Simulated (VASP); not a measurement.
# GaP in VASP: a series of runs

Runs on GaP. Level: PBE. Tasks: single point.

All numbers are computed with VASP 6.6.1; they aren't measurements. Logs are shortened: lines on timing, memory, paths and dates and some standing lists are left out, and cuts for length are marked.

## Step 1: The cell of the first run

The typed cell holds 2 atoms: a = 3.868 Å, b = 5.470 Å, c = 3.877 Å, α = 45.15°, β = 119.92°, γ = 90.00°.

## Step 2: Single point, PBE

Input file INCAR:

```
ALGO = Normal
EDIFF = 1E-6
ENCUT = 520
GGA = PE
ISIF = 2
ISMEAR = 0
ISYM = 0
LASPH = T
LCHARG = F
LREAL = F
LWAVE = F
NBANDS = 16
NELM = 80
PREC = Accurate
SIGMA = 0.02
```

Input file KPOINTS:

```
k-points
0
Gamma
  7 5 13
```

Input file POSCAR:

```
GaP
1.0
    3.8677061084      0.0000000002      0.0000088707
    0.0000000002      5.4697624296     -0.0002137107
   -1.9338485555      2.7348045793      1.9532262294
Ga P
1 1
Direct
    0.0000001940     -0.0007041070      0.0000009580
    0.4999998060      0.2507041070     -0.0000009580
```

Potentials or basis: VASP PAW PBE potentials, release 64 (Ga_d, P).

On the command line:

```bash
> cat potpaw_PBE.64/Ga_d/POTCAR potpaw_PBE.64/P/POTCAR > POTCAR
> mpirun -np 1 vasp_std > vasp.out
```

OUTCAR:

```text
EDIFF = 1E-6
   ENCUT = 520
   GGA = PE
   ISIF = 2
   ISMEAR = 0
   ISYM = 0
   LASPH = T
   LREAL = F
   NELM = 80
   PREC = Accurate

 ion  position               nearest neighbor table
   1  0.000  0.999  0.000-   2 2.37   2 2.37   2 2.38   2 2.38
   2  0.500  0.251  1.000-   1 2.37   1 2.37   1 2.38   1 2.38

IMPORTANT INFORMATION: All symmetrisations will be switched off!
NOSYMM: (Re-)initialisation of all symmetry stuff for point group C_1.

----------------------------------------------------------------------------------------

                                     Primitive cell

  volume of cell :      41.3237

  direct lattice vectors                    reciprocal lattice vectors
     3.867706108  0.000000000  0.000008871     0.258550599  0.000010001  0.255971553
     0.000000000  5.469762430 -0.000213711     0.000000587  0.182813296 -0.255964975
    -1.933848556  2.734804579  1.953226229    -0.000001174  0.000020002  0.511944296

  length of vectors
     3.867706108  5.469762434  3.877372696     0.363826673  0.314545338  0.511944296

  position of ions in fractional coordinates (direct lattice)
     0.000000194  0.999295893  0.000000958
     0.499999806  0.250704107  0.999999042

  ion indices of the primitive-cell ions
   primitive index   ion index
                 1           1
                 2           2

----------------------------------------------------------------------------------------

 KPOINTS: k-points

Automatic generation of k-mesh.
 Grid dimensions read from file:
 generate k-points for:    7    5   13

 Generating k-lattice:

  Cartesian coordinates                     Fractional coordinates (reciprocal lattice)
     0.036935800  0.000001429  0.036567365     0.142857143  0.000000000  0.000000000
     0.000000117  0.036562659 -0.051192995    -0.000000000  0.200000000 -0.000000000
    -0.000000090  0.000001539  0.039380330    -0.000000000  0.000000000  0.076923077

  Length of vectors
     0.051975239  0.062909068  0.039380330

  Shift w.r.t. Gamma in fractional coordinates (k-lattice)
     0.000000000  0.000000000  0.000000000

 -----------------------------------------------------------------------------
|                                                                             |
|           W    W    AA    RRRRR   N    N  II  N    N   GGGG   !!!           |
|           W    W   A  A   R    R  NN   N  II  NN   N  G    G  !!!           |
|           W    W  A    A  R    R  N N  N  II  N N  N  G       !!!           |
|           W WW W  AAAAAA  RRRRR   N  N N  II  N  N N  G  GGG   !            |
|           WW  WW  A    A  R   R   N   NN  II  N   NN  G    G                |
|           W    W  A    A  R    R  N    N  II  N    N   GGGG   !!!           |
|                                                                             |
|     Your reciprocal lattice and k-lattice belong to different lattice       |
|     classes:                                                                |
|                                                                             |
|        The reciprocal lattice is base-centered monoclinic,                  |
|        whereas your k-lattice is triclinic.                                 |
|                                                                             |
|     Results are often still useful ...                                      |
|                                                                             |
 -----------------------------------------------------------------------------

 WARNING: IBZKPT: internal override: KBLOWUP is changed to .FALSE.
      ... skipping the blow-up phase ...

 Subroutine IBZKPT returns following result:
 ===========================================

 Found    228 irreducible k-points:

 Following reciprocal coordinates:
            Coordinates               Weight
  0.000000  0.000000  0.000000      1.000000
  0.142857  0.000000  0.000000      2.000000
  0.285714  0.000000  0.000000      2.000000
  0.428571  0.000000  0.000000      2.000000
  0.000000  0.200000 -0.000000      2.000000
  0.142857  0.200000 -0.000000      2.000000
[... 16 lines left out ...]
 -0.428571 -0.000000  0.076923      2.000000
 -0.285714 -0.000000  0.076923      2.000000
 [... further k-points ...]
   k-points           NKPTS =    228   k-points in BZ     NKDIM =    228   number of bands    NBANDS=     16
   number of dos      NEDOS =    301   number of ions     NIONS =      2
   total plane-waves  NPLWV =  37800
   dimension x,y,z NGX =    30 NGY =   42 NGZ =   30
   dimension x,y,z NGXF=    60 NGYF=   84 NGZF=   60
   ions per type =               1   1
   NGX,Y,Z   is equivalent  to a cutoff of  12.89, 12.77, 12.86 a.u.
   NGXF,Y,Z  is equivalent  to a cutoff of  25.79, 25.53, 25.73 a.u.
 SYSTEM =  unknown system
   PREC   = accura    normal or accurate (medium, high low for compatibility)
   ISTART =      0    job   : 0-new  1-cont  2-samecut
   ICHARG =      2    charge: 1-file 2-atom 10-const
   ISPIN  =      1    spin polarized calculation?
   LNONCOLLINEAR =      F non collinear calculations
   LSORBIT =      F    spin-orbit coupling
   LASPH  =      T    aspherical Exc in radial PAW
   ENCUT  =  520.0 eV  38.22 Ry    6.18 a.u.   7.19 10.17  7.21*2*pi/ulx,y,z
   NELM   =     80;   NELMIN=  2; NELMDL= -5     # of ELM steps
   EDIFF  = 0.1E-05   stopping-criterion for ELM
   LREAL  =      F    real-space projection
   EDIFFG = 0.1E-04   stopping-criterion for IOM
   NSW    =      0    number of steps for IOM
   IBRION =     -1    ionic relax: 0-MD 1-quasi-New 2-CG
   NFREE  =      0    steps in history (QN), initial steepest desc. (CG)
   ISIF   =      2    stress and relaxation
   ISYM   =      0    0-nonsym 1-usesym 2-fastsym
   POTIM  = 0.5000    time-step for ionic-motion
   TEBEG  =    0.0;   TEEND  =   0.0 temperature during run
   PSTRESS=    0.0 pullay stress
   NELECT =      18.0000    total number of electrons
   NUPDOWN=      -1.0000    fix difference up-down
   EMIN   =  10.00;   EMAX   =-10.00  energy-range for DOS
   EFERMI =   0.00;   METHOD = LEGACY
   ISMEAR =     0;   SIGMA  =   0.02  broadening in eV -4-tet -1-fermi 0-gaus
   EFERMI_NEDOS =   21; number of points for ismear=-14 and -15
   IALGO  =     38    algorithm
   IMIX   =      4    mixing-type and parameters
     AMIX     =   0.40;   BMIX     =  1.00
     AMIX_MAG =   1.60;   BMIX_MAG =  1.00
  volume/ion in A,a.u.               =      20.66       139.43
  Fermi-wavevector in a.u.,A,eV,Ry     =   1.240983  2.345118 20.953509  1.540039
  Thomas-Fermi vector in A             =   2.375401
   LORBIT       =      0    0 simple, 1 ext, 2 COOP (PROOUT), +10 PAW based schemes
   GGA     = PE    functional components
   LHFCALC =     F    Hartree Fock is set to
   AEXX    =    0.0000 exact exchange contribution
   IVDW    =     0    specifies the selected vdW correction
   LEPSILON=     F    determine dielectric tensor
   LRPA    =     F    only Hartree local field effects (RPA)
 non-spin polarized calculation
 Gauss-broadening in eV      SIGMA  =   0.02
  energy-cutoff  :      520.00
  volume of cell :       41.32
 maximum number of plane-waves:      1126
 NGX is ok and might be reduce to    30
   NGX = 15   NGY = 21   NGZ = 15

 number of electron      18.0000002 magnetization

 Free energy of the ion-electron system (eV)
  ---------------------------------------------------
  ext. energy  EPLUGINS =         0.00000000
  ---------------------------------------------------
  free energy    TOTEN  =        -9.12478041 eV

  energy without entropy =       -9.12478041  energy(sigma->0) =       -9.12478041

 E-fermi :   4.5882     XC(G=0):  -9.7399

 val. band max:        4.4719884410   @ k =   0.0000   0.0000   0.0000
 cond. band min:       6.0841282398   @ k =   0.4286   0.0000   0.0000
 fundamental gap:      1.6121397988
 Fermi energy:         4.5882087422

 k-point     1 :       0.0000    0.0000    0.0000
  band No.  band energies     occupation
      1     -10.0740      2.00000
      2     -10.0737      2.00000
      3     -10.0723      2.00000
      4      -9.9804      2.00000
      5      -9.9792      2.00000
      6      -7.8950      2.00000
[... 8 lines left out ...]
     15      14.1591      0.00000
     16      14.2468      0.00000

 k-point     2 :       0.1429    0.0000    0.0000
  band No.  band energies     occupation
      1     -10.0998      2.00000
      2     -10.0628      2.00000
      3     -10.0614      2.00000
      4      -9.9844      2.00000
      5      -9.9763      2.00000
      6      -7.5547      2.00000
[... 8 lines left out ...]
     15      14.5365      0.00000
     16      14.7248      0.00000

 k-point     3 :       0.2857    0.0000    0.0000
  band No.  band energies     occupation
      1     -10.1472      2.00000
      2     -10.0371      2.00000
      3     -10.0363      2.00000
      4      -9.9979      2.00000
      5      -9.9678      2.00000
      6      -6.6008      2.00000
[... 8 lines left out ...]
     15      15.4305      0.00000
     16      17.7670      0.00000

 k-point     4 :       0.4286    0.0000    0.0000
  band No.  band energies     occupation
      1     -10.1789      2.00000
      2     -10.0157      2.00000
      3     -10.0155      2.00000
      4     -10.0101      2.00000
      5      -9.9610      2.00000
      6      -5.3400      2.00000
[... 8 lines left out ...]
     15      16.5596      0.00000
     16      18.0768      0.00000

 k-point     5 :       0.0000    0.2000   -0.0000
  band No.  band energies     occupation
      1     -10.1010      2.00000
      2     -10.0643      2.00000
      3     -10.0631      2.00000
      4      -9.9802      2.00000
      5      -9.9785      2.00000
      6      -7.4059      2.00000
[... 8 lines left out ...]
     15      13.3496      0.00000
     16      14.4886      0.00000

 k-point     6 :       0.1429    0.2000   -0.0000
  band No.  band energies     occupation
      1     -10.0957      2.00000
      2     -10.0661      2.00000
      3     -10.0643      2.00000
      4      -9.9816      2.00000
      5      -9.9779      2.00000
      6      -7.5298      2.00000
[... 8 lines left out ...]
     15      13.6799      0.00000
     16      14.6061      0.00000

 k-point     7 :       0.2857    0.2000   -0.0000
  band No.  band energies     occupation
      1     -10.1206      2.00000
      2     -10.0572      2.00000
      3     -10.0542      2.00000
      4      -9.9831      2.00000
      5      -9.9748      2.00000
      6      -7.0159      2.00000
[... 8 lines left out ...]
     15      14.2574      0.00000
     16      14.8574      0.00000

 k-point     8 :       0.4286    0.2000   -0.0000
  band No.  band energies     occupation
      1     -10.1550      2.00000
      2     -10.0385      2.00000
      3     -10.0335      2.00000
      4      -9.9938      2.00000
      5      -9.9674      2.00000
      6      -6.0002      2.00000
[... 8 lines left out ...]
     15      16.2998      0.00000
     16      16.8639      0.00000

 k-point     9 :      -0.4286    0.2000   -0.0000
  band No.  band energies     occupation
      1     -10.1722      2.00000
      2     -10.0261      2.00000
      3     -10.0184      2.00000
      4     -10.0010      2.00000
      5      -9.9658      2.00000
      6      -5.0585      2.00000
[... 8 lines left out ...]
     15      15.4692      0.00000
     16      18.3320      0.00000
[... 172 lines left out ...]
 k-point    19 :       0.0000    0.0000    0.0769
  band No.  band energies     occupation
      1     -10.0865      2.00000
      2     -10.0704      2.00000
      3     -10.0665      2.00000
      4      -9.9803      2.00000
      5      -9.9794      2.00000
      6      -7.6992      2.00000
[... 8 lines left out ...]
     15      13.8700      0.00000
     16      14.0778      0.00000

 k-point    20 :       0.1429    0.0000    0.0769
  band No.  band energies     occupation
      1     -10.1251      2.00000
      2     -10.0516      2.00000
      3     -10.0492      2.00000
      4      -9.9892      2.00000
      5      -9.9726      2.00000
      6      -7.0262      2.00000
[... 8 lines left out ...]
     15      14.8117      0.00000
     16      16.2966      0.00000

 k-point    21 :       0.2857   -0.0000    0.0769
  band No.  band energies     occupation
      1     -10.1647      2.00000
      2     -10.0278      2.00000
      3     -10.0246      2.00000
      4     -10.0024      2.00000
      5      -9.9649      2.00000
      6      -5.8616      2.00000
[... 8 lines left out ...]
     15      16.3929      0.00000
     16      17.7060      0.00000

 k-point    22 :       0.4286   -0.0000    0.0769
  band No.  band energies     occupation
      1     -10.1796      2.00000
      2     -10.0175      2.00000
      3     -10.0152      2.00000
      4     -10.0069      2.00000
      5      -9.9618      2.00000
      6      -5.0140      2.00000
[... 8 lines left out ...]
     15      16.4404      0.00000
     16      17.6598      0.00000

 k-point    23 :      -0.4286   -0.0000    0.0769
  band No.  band energies     occupation
      1     -10.1632      2.00000
      2     -10.0292      2.00000
      3     -10.0262      2.00000
      4     -10.0016      2.00000
      5      -9.9648      2.00000
      6      -5.9419      2.00000
[... 8 lines left out ...]
     15      16.4172      0.00000
     16      17.9432      0.00000

 k-point    24 :      -0.2857   -0.0000    0.0769
  band No.  band energies     occupation
      1     -10.1229      2.00000
      2     -10.0532      2.00000
      3     -10.0506      2.00000
      4      -9.9884      2.00000
      5      -9.9729      2.00000
      6      -7.0859      2.00000
[... 8 lines left out ...]
     15      14.7043      0.00000
     16      16.1408      0.00000

 [... further k-points ...]
[... 5 lines left out ...]
  --------------------------------------------------------------------------------------
  -------------------------------------------------------------------------------------
  Total        0.3248535      0.2377325     -0.0177249      0.0001015     -0.0001559     -0.0000738
  in kB       12.5950196      9.2172209     -0.6872206      0.0039349     -0.0060432     -0.0028614
  external PRESSURE =       7.0416733 kB  Pullay stress =       0.0000000 kB

 VOLUME and BASIS-vectors are now :
 -----------------------------------------------------------------------------
  energy-cutoff  :      520.00
  volume of cell :       41.32
      direct lattice vectors                 reciprocal lattice vectors
     3.867706108  0.000000000  0.000008871     0.258550599  0.000010001  0.255971553
     0.000000000  5.469762430 -0.000213711     0.000000587  0.182813296 -0.255964975
    -1.933848556  2.734804579  1.953226229    -0.000001174  0.000020002  0.511944296

 POSITION                                       TOTAL-FORCE (eV/Angst)
 -----------------------------------------------------------------------------------
     -0.00000      5.46591     -0.00021        -0.000004      0.003184      0.000085
      0.00001      4.10609      1.95318         0.000004     -0.003184     -0.000085
 -----------------------------------------------------------------------------------
    total drift:                                0.000000      0.000059     -0.000054

  FREE ENERGIE OF THE ION-ELECTRON SYSTEM (eV)
  ---------------------------------------------------
  free  energy   TOTEN  =        -9.1247804127 eV

  energy  without entropy=       -9.1247804127  energy(sigma->0) =       -9.12478041
```

It took 75 s on 1 thread of Intel Xeon 6975P-C (Granite Rapids), shared host; peak memory 0.29 GiB.

Results:

- Free energy: -9.1248 eV
- Pressure: 0.7 GPa
- Largest force: 0.003 eV/Å
- Band gap on the k mesh: 1.61 eV, indirect (least direct gap 1.62 eV)

Forces in eV/Å, atoms in the order of the input:
```
Ga   0.000  0.003  0.000
P    0.000 -0.003  0.000
```

A k mesh can miss the band edges. As with any semilocal functional, this PBE gap is likely too small.

[end of part 1 of 2]
